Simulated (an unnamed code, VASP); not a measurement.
Two plane-wave programs on W2C3

```xyz
10
Lattice="3.1822 0.0000 0.0000 -1.5911 2.7559 0.0000 0.0000 0.0000 14.2650" Properties=species:S:1:pos:R:3 pbc="T T T"
W     1.5911    0.9186    9.1439
W     1.5911    0.9186   12.2537
W     0.0000    1.8372    5.1211
W     0.0000    1.8372    2.0114
C     1.5911    0.9186    6.7331
C     0.0000    1.8372    7.5319
C     0.0000    1.8372   10.6988
C     0.0000    1.8372   13.8656
C     1.5911    0.9186    0.3994
C     1.5911    0.9186    3.5663
```

Alike in both runs: task relaxation of cell and atoms; functional PBE; k mesh 6 × 6 × 2; occupations gaussian, width 0.2 eV; no spin polarisation.

|  | VASP | unnamed code |
| --- | --- | --- |
| version | VASP 6.6.1 | unnamed code |
| potentials or method | VASP PAW PBE potentials, release 64 (W_sv, C), cutoff 600 eV | scalar-relativistic, plane waves, PAW |
| valence electrons in the cell | 80 | 80 |

```tsv
	VASP	unnamed code	unnamed code less VASP
gap on the k mesh at the Fermi level, each at its own relaxed structure (eV)	none	none	-
relaxed volume (Å³/atom)	9.73	9.72	-0.015
relaxed cell length with the largest relative difference (Å)	12.839	12.823	-0.0161
```

A gap of «none» marks a metal or a gap that the smearing closes.

The k mesh is coarse, so the values compare programs but aren't converged. Neither program's run includes spin-orbit coupling. Noted on VASP's run: the volume moved by over 15 %.

How long it took:

- unnamed code: 63 s of wall time on 1 thread of an Intel Xeon Platinum 8259CL (Skylake/Cascade Lake), started by `dft run input.yaml --threads 1 --pin off --max-ram 2560MiB --backend cpu --events-out ev --progress --plain --runs-dir out`.

Each run was timed once on a shared host, so it is rough. The unnamed code's time covers its whole relaxation, of 7 steps. The unnamed code was a development build.
